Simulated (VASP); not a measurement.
# Al2O3 in VASP: single point with PBE

Aim: the single point of Al2O3 with PBE.

Program: VASP 6.6.1. These are calculated values, not measurements. Logs are shortened: lines on timing, memory, paths and dates and some standing lists are left out, and cuts for length are marked.

**1. The cell of the first run**

The typed cell holds 40 atoms: a = 5.181 Å, b = 10.361 Å, c = 10.361 Å, α = 55.29°, β = 55.29°, γ = 55.29°.

**2. Single point, PBE**

The input, INCAR:

```
ALGO = Normal ; EDIFF = 1E-6
ENCUT = 600 ; GGA = PE
GGA_COMPAT = False ; ISIF = 2
ISMEAR = -1 ; LASPH = True
LCHARG = False ; LREAL = Auto
LWAVE = False ; NBANDS = 122
NELM = 120 ; PREC = Accurate
SIGMA = 0.01
```

The input, KPOINTS:

```
Automatic mesh
0
Gamma
  1 1 1
  0.25 0.25 0.25
```

The input, POSCAR:

```
Al2O3
1.0
    2.4039417622      1.3879164235      4.3742070937
   -4.8078835245      2.7758328471      8.7484141875
    0.0000000000     -5.5516656942      8.7484141875
Al O
16 24
Direct
    0.6456020280      0.3235000777      0.3257797122
    0.8498033682      0.4256026019      0.4278831971
    0.1456038051      0.0735504838      0.0757174385
    0.3498239055      0.1756531989      0.1778178477
    0.6455580750      0.3235161592      0.8257805689
    0.8497830471      0.4256106783      0.9278740207
    0.1456348399      0.0735592805      0.5757233839
    0.3498386625      0.1756651974      0.6778144207
    0.6455789146      0.8234968974      0.3257854579
    0.8497635211      0.9256105013      0.4278845212
    0.1456241094      0.5735452829      0.0757163030
    0.3498367544      0.6756441064      0.1778081851
    0.6455668983      0.8235104901      0.8257835849
    0.8497621282      0.9256098043      0.9278874592
    0.1456369998      0.5735559281      0.5757085141
    0.3498064792      0.6756758131      0.6778118217
    0.4414460864      0.0276390787      0.3767344225
    0.9412868581      0.1245286038      0.2799598214
    0.0541442121      0.3746158793      0.2236488404
    0.7477137829      0.2217029593      0.0296951446
    0.2476924727      0.2774465546      0.4739213236
    0.5539317282      0.4714964231      0.1268824466
    0.4414543760      0.0276499160      0.8767339506
    0.9412967255      0.1245278105      0.7799739665
    0.0541023720      0.3746393960      0.7236397431
    0.7477544911      0.2217110333      0.5296852737
    0.2476552670      0.2774729356      0.9738944906
    0.5539863232      0.4715031059      0.6268612734
    0.4414711073      0.5276648814      0.3766996950
    0.9412473889      0.6245302612      0.2799734933
    0.0541265985      0.8746382579      0.2236069763
    0.7477957475      0.7216841571      0.0296661660
    0.2476351833      0.7774413093      0.4739252483
    0.5539259472      0.9714884546      0.1268893057
    0.4414165022      0.5276674571      0.8767179170
    0.9412754800      0.6245205120      0.7799694840
    0.0541228157      0.8746622653      0.7236192952
    0.7477468265      0.7217089442      0.5296759282
    0.2476577899      0.7774559263      0.9739109404
    0.5540097160      0.9714974130      0.6268762956
```

Potentials or basis: VASP PAW PBE potentials, release 64 (Al, O).

Run with:

```
$ cat potpaw_PBE.64/Al/POTCAR potpaw_PBE.64/O/POTCAR > POTCAR
$ mpirun -np 1 vasp_std > vasp.out
```

OUTCAR:

```text
EDIFF = 1E-6
   ENCUT = 600
   GGA = PE
   ISIF = 2
   ISMEAR = -1
   LASPH = True
   LREAL = Auto
   NELM = 120
   PREC = Accurate

 ion  position               nearest neighbor table
   1  0.646  0.324  0.326-  22 1.87  18 1.87  21 1.88  26 1.99  29 1.99  19 1.99   2 2.68   8 2.82
                             4 2.82  12 2.82  10 3.25   2 3.25   6 3.25
   2  0.850  0.426  0.428-  30 1.87  28 1.87  21 1.88  26 1.99  19 1.99  29 1.99   1 2.68   7 2.82
                            15 2.82  11 2.82   9 3.25   5 3.25   1 3.25
   3  0.146  0.074  0.076-  31 1.87  23 1.87  20 1.87  27 1.99  18 1.99  34 1.99   4 2.68   6 2.82
                            14 2.82  10 2.82   4 3.25   8 3.25  12 3.25
   4  0.350  0.176  0.178-  17 1.87  19 1.87  20 1.88  27 1.99  34 1.99  18 1.99   3 2.68   5 2.82
                             1 2.82   9 2.82   3 3.25  11 3.25   7 3.25
   5  0.646  0.324  0.826-  28 1.87  24 1.87  27 1.88  20 1.99  35 1.99  25 1.99   6 2.68   4 2.82
                             8 2.82  16 2.82   6 3.25   2 3.25  14 3.25
   6  0.850  0.426  0.928-  36 1.87  22 1.87  27 1.87  20 1.99  25 1.99  35 1.99   5 2.68   3 2.82
                            11 2.82  15 2.82   5 3.25  13 3.25   1 3.25
   7  0.146  0.074  0.576-  37 1.87  17 1.87  26 1.87  21 1.99  24 1.99  40 1.99   8 2.68   2 2.82
                            10 2.82  14 2.82  16 3.25   8 3.25   4 3.25
   8  0.350  0.176  0.678-  23 1.87  25 1.87  26 1.88  21 1.99  40 1.99  24 1.99   7 2.68   1 2.82
                             5 2.82  13 2.82  15 3.25   3 3.25   7 3.25
   9  0.646  0.823  0.326-  34 1.87  30 1.87  33 1.88  38 1.99  17 1.99  31 1.99  10 2.68  16 2.82
                            12 2.82   4 2.82   2 3.25  14 3.25  10 3.25
  10  0.850  0.926  0.428-  18 1.87  40 1.87  33 1.87  38 1.99  31 1.99  17 1.99   9 2.68  15 2.82
                             7 2.82   3 2.82   1 3.25  13 3.25   9 3.25
  11  0.146  0.574  0.076-  19 1.87  35 1.87  32 1.87  39 1.99  30 1.99  22 1.99  12 2.68  14 2.82
                             6 2.82   2 2.82   4 3.25  12 3.25  16 3.25
[... 32 lines left out ...]
  39  0.248  0.777  0.974-  14 1.87  13 1.88  11 1.99  12 1.99
  40  0.554  0.971  0.627-  13 1.87  10 1.87   8 1.99   7 1.99

  LATTYP: Found a base centered monoclinic cell.
 ALAT       =    14.1357249094
 B/A-ratio  =     0.6802457681
 C/A-ratio  =     0.3664920514
 COS(beta)  =    -0.1016821369

  Lattice vectors:

 A1 = (   7.2118252867,  -1.3879164236,  -4.3742070938)
 A2 = (   2.4039417622,   6.9395821177,  -4.3742070938)
 A3 = (   2.4039417622,   1.3879164235,   4.3742070937)

Analysis of symmetry for initial positions (statically):
=====================================================================
 Subroutine PRICEL returns:
 Original cell was already a primitive cell.

 Routine SETGRP: Setting up the symmetry group for a
 base centered monoclinic supercell.

 Subroutine GETGRP returns: Found  1 space group operations
 (whereof  1 operations were pure point group operations)
 out of a pool of  4 trial point group operations.

The static configuration has the point symmetry C_1 .

Analysis of symmetry for dynamics (positions and initial velocities):
=====================================================================
 Subroutine PRICEL returns:
 Original cell was already a primitive cell.

 Routine SETGRP: Setting up the symmetry group for a
 base centered monoclinic supercell.

 Subroutine GETGRP returns: Found  1 space group operations
 (whereof  1 operations were pure point group operations)
 out of a pool of  4 trial point group operations.

The dynamic configuration has the point symmetry C_1 .

 Subroutine INISYM returns: Found  1 space group operations
 (whereof  1 operations are pure point group operations),
 and found     1 'primitive' translations

----------------------------------------------------------------------------------------

                                     Primitive cell

  volume of cell :     350.2659

  direct lattice vectors                    reciprocal lattice vectors
     2.403941762  1.387916424  4.374207094     0.207991728  0.120084080  0.076204287
    -4.807883525  2.775832847  8.748414187    -0.103995864  0.060042040  0.038102144
     0.000000000 -5.551665694  8.748414187    -0.000000000 -0.120084080  0.038102144

  length of vectors
     5.180630820 10.361261640 10.361261640     0.251967931  0.125983966  0.125983966

  position of ions in fractional coordinates (direct lattice)
     0.645602028  0.323500078  0.325779712
     0.849803368  0.425602602  0.427883197
     0.145603805  0.073550484  0.075717438
     0.349823906  0.175653199  0.177817848
     0.645558075  0.323516159  0.825780569
     0.849783047  0.425610678  0.927874021
[... 32 lines left out ...]
     0.247657790  0.777455926  0.973910940
     0.554009716  0.971497413  0.626876296

  ion indices of the primitive-cell ions
   primitive index   ion index
                 1           1
                 2           2
                 3           3
                 4           4
                 5           5
                 6           6
[... 32 lines left out ...]
                39          39
                40          40

----------------------------------------------------------------------------------------

 KPOINTS: Automatic mesh

Automatic generation of k-mesh.
 Grid dimensions read from file:
 generate k-points for:    1    1    1

 Generating k-lattice:

  Cartesian coordinates                     Fractional coordinates (reciprocal lattice)
     0.207991728  0.120084080  0.076204287     1.000000000  0.000000000  0.000000000
    -0.103995864  0.060042040  0.038102144     0.000000000  1.000000000 -0.000000000
    -0.000000000 -0.120084080  0.038102144    -0.000000000 -0.000000000  1.000000000

  Length of vectors
     0.251967931  0.125983966  0.125983966

  Shift w.r.t. Gamma in fractional coordinates (k-lattice)
     0.250000000  0.250000000  0.250000000

 Subroutine IBZKPT returns following result:
 ===========================================

 Found      1 irreducible k-points:

 Following reciprocal coordinates:
            Coordinates               Weight
  0.250000  0.250000  0.250000      2.000000
   k-points           NKPTS =      1   k-points in BZ     NKDIM =      1   number of bands    NBANDS=    122
   number of dos      NEDOS =    301   number of ions     NIONS =     40
   total plane-waves  NPLWV = 296352
   dimension x,y,z NGX =    42 NGY =   84 NGZ =   84
   dimension x,y,z NGXF=    84 NGYF=  168 NGZF=  168
   ions per type =              16  24
   NGX,Y,Z   is equivalent  to a cutoff of  13.48, 13.48, 13.48 a.u.
   NGXF,Y,Z  is equivalent  to a cutoff of  26.96, 26.96, 26.96 a.u.
 SYSTEM =  unknown system
   PREC   = accura    normal or accurate (medium, high low for compatibility)
   ISTART =      0    job   : 0-new  1-cont  2-samecut
   ICHARG =      2    charge: 1-file 2-atom 10-const
   ISPIN  =      1    spin polarized calculation?
   LNONCOLLINEAR =      F non collinear calculations
   LSORBIT =      F    spin-orbit coupling
   LASPH  =      T    aspherical Exc in radial PAW
   ENCUT  =  600.0 eV  44.10 Ry    6.64 a.u.  10.35 20.69 20.69*2*pi/ulx,y,z
   NELM   =    120;   NELMIN=  2; NELMDL= -5     # of ELM steps
   EDIFF  = 0.1E-05   stopping-criterion for ELM
   LREAL  =      T    real-space projection
   EDIFFG = 0.1E-04   stopping-criterion for IOM
   NSW    =      0    number of steps for IOM
   IBRION =     -1    ionic relax: 0-MD 1-quasi-New 2-CG
   NFREE  =      0    steps in history (QN), initial steepest desc. (CG)
   ISIF   =      2    stress and relaxation
   ISYM   =      2    0-nonsym 1-usesym 2-fastsym
   POTIM  = 0.5000    time-step for ionic-motion
   TEBEG  =    0.0;   TEEND  =   0.0 temperature during run
   PSTRESS=    0.0 pullay stress
   NELECT =     192.0000    total number of electrons
   NUPDOWN=      -1.0000    fix difference up-down
   EMIN   =  10.00;   EMAX   =-10.00  energy-range for DOS
   EFERMI =   0.00;   METHOD = LEGACY
   ISMEAR =    -1;   SIGMA  =   0.01  broadening in eV -4-tet -1-fermi 0-gaus
   EFERMI_NEDOS =   21; number of points for ismear=-14 and -15
   IALGO  =     38    algorithm
   IMIX   =      4    mixing-type and parameters
     AMIX     =   0.40;   BMIX     =  1.00
     AMIX_MAG =   1.60;   BMIX_MAG =  1.00
  volume/ion in A,a.u.               =       8.76        59.09
  Fermi-wavevector in a.u.,A,eV,Ry     =   1.339808  2.531870 24.423627  1.795086
  Thomas-Fermi vector in A             =   2.468171
   LORBIT       =      0    0 simple, 1 ext, 2 COOP (PROOUT), +10 PAW based schemes
   GGA     = PE    functional components
   LHFCALC =     F    Hartree Fock is set to
   AEXX    =    0.0000 exact exchange contribution
   IVDW    =     0    specifies the selected vdW correction
   LEPSILON=     F    determine dielectric tensor
   LRPA    =     F    only Hartree local field effects (RPA)
 non-spin polarized calculation
  energy-cutoff  :      600.00
  volume of cell :      350.27
 maximum number of plane-waves:     11687
 NGX is ok and might be reduce to    42
   NGX = 21   NGY = 41   NGZ = 41

 number of electron     191.9999985 magnetization

 Free energy of the ion-electron system (eV)
  ---------------------------------------------------
  ext. energy  EPLUGINS =         0.00000000
  ---------------------------------------------------
  free energy    TOTEN  =      -299.26174641 eV

  energy without entropy =     -299.26174641  energy(sigma->0) =     -299.26174641

 E-fermi :   5.9755     XC(G=0): -11.5386

 val. band max:        5.7094760355   @ k =   0.2500   0.2500   0.2500
 cond. band min:      12.4573963448   @ k =   0.2500   0.2500   0.2500
 fundamental gap:      6.7479203093
 Fermi energy:         5.9754648013

 k-point     1 :       0.2500    0.2500    0.2500
  band No.  band energies     occupation
      1     -13.0270      2.00000
      2     -12.0175      2.00000
      3     -12.0171      2.00000
      4     -11.9667      2.00000
      5     -11.9665      2.00000
      6     -11.9599      2.00000
[... 100 lines left out ...]
    107      15.6712      0.00000
    108      15.7760      0.00000
 [bands above 108 left out]

------------------------ aborting loop because EDIFF is reached ----------------------------------------

  FORCE on cell =-STRESS in cart. coord.  units (eV):
  Direction    XX          YY          ZZ          XY          YZ          ZX
  --------------------------------------------------------------------------------------
  -------------------------------------------------------------------------------------
  Total       -1.0013800     -0.8237542     -1.0576638     -0.1895785      0.0351059      0.0698574
  in kB       -4.5804869     -3.7679954     -4.8379391     -0.8671652      0.1605805      0.3195401
  external PRESSURE =      -4.3954738 kB  Pullay stress =       0.0000000 kB

 VOLUME and BASIS-vectors are now :
 -----------------------------------------------------------------------------
  energy-cutoff  :      600.00
  volume of cell :      350.27
      direct lattice vectors                 reciprocal lattice vectors
     2.403941762  1.387916424  4.374207094     0.207991728  0.120084080  0.076204287
    -4.807883525  2.775832847  8.748414187    -0.103995864  0.060042040  0.038102144
     0.000000000 -5.551665694  8.748414187    -0.000000000 -0.120084080  0.038102144

 POSITION                                       TOTAL-FORCE (eV/Angst)
 -----------------------------------------------------------------------------------
     -0.00336     -0.01460      8.50417        -0.002694      0.000339     -0.005746
     -0.00337     -0.01461     11.18386         0.000351     -0.000880      0.006684
     -0.00360     -0.01411      1.94276        -0.001577     -0.000707     -0.006009
     -0.00356     -0.01407      4.62251         0.001689     -0.003059      0.005370
     -0.00354     -2.79045     12.87833        -0.001227      0.000935     -0.006179
     -0.00346     -2.79039     15.55797        -0.000263     -0.001435      0.006820
[... 32 lines left out ...]
     -3.14256     -2.90501     16.40499        -0.001468      0.008281      0.003793
     -3.33904     -0.01457     16.40659         0.001632      0.003628     -0.006055
 -----------------------------------------------------------------------------------
    total drift:                               -0.005075      0.025703     -0.005376

  FREE ENERGIE OF THE ION-ELECTRON SYSTEM (eV)
  ---------------------------------------------------
  free  energy   TOTEN  =      -299.2617464140 eV

  energy  without entropy=     -299.2617464139  energy(sigma->0) =     -299.26174641
```

Wall time 2.5 min (1 thread of Intel Xeon (Emerald Rapids), shared host); peak memory 0.58 GiB.

Results:

```yaml
Free_energy: -299.2617 eV
Pressure: -0.4 GPa
Largest_force: 0.012 eV/Å
Band_gap_on_the_k_mesh: 6.75 eV
```

Forces on the atoms (eV/Å):
```
Al  -0.003  0.000 -0.006
Al   0.000 -0.001  0.007
Al  -0.002 -0.001 -0.006
Al   0.002 -0.003  0.005
Al  -0.001  0.001 -0.006
Al   0.000 -0.001  0.007
Al  -0.002 -0.001 -0.007
Al   0.001 -0.004  0.006
Al  -0.002  0.000 -0.006
Al   0.002  0.000  0.007
Al  -0.002 -0.001 -0.007
Al   0.000 -0.001  0.007
Al   0.000  0.000 -0.006
Al   0.001 -0.001  0.007
Al  -0.002 -0.001 -0.007
Al   0.002 -0.003  0.006
O   -0.004 -0.001  0.005
O    0.003  0.005  0.001
O   -0.002 -0.004 -0.003
O    0.001 -0.005 -0.003
O   -0.003  0.009  0.003
O    0.005  0.005 -0.005
O   -0.004 -0.001  0.004
O    0.003  0.006  0.001
O   -0.001 -0.004 -0.002
O    0.001 -0.007 -0.003
O    0.000  0.006  0.004
O    0.003  0.002 -0.005
O   -0.002 -0.005  0.005
O    0.005  0.007  0.001
O   -0.001 -0.007 -0.001
O   -0.001 -0.008 -0.003
O   -0.002  0.011  0.005
O    0.003  0.005 -0.004
O   -0.001 -0.002  0.005
O    0.002  0.007  0.003
O    0.001 -0.007 -0.003
O    0.001 -0.008 -0.003
O   -0.001  0.008  0.004
O    0.002  0.004 -0.006
```

Caveat: the k points lie up to 1.22 Å⁻¹ apart; a shifted mesh leaves out Γ, where band edges can lie. A k mesh can miss the band edges.
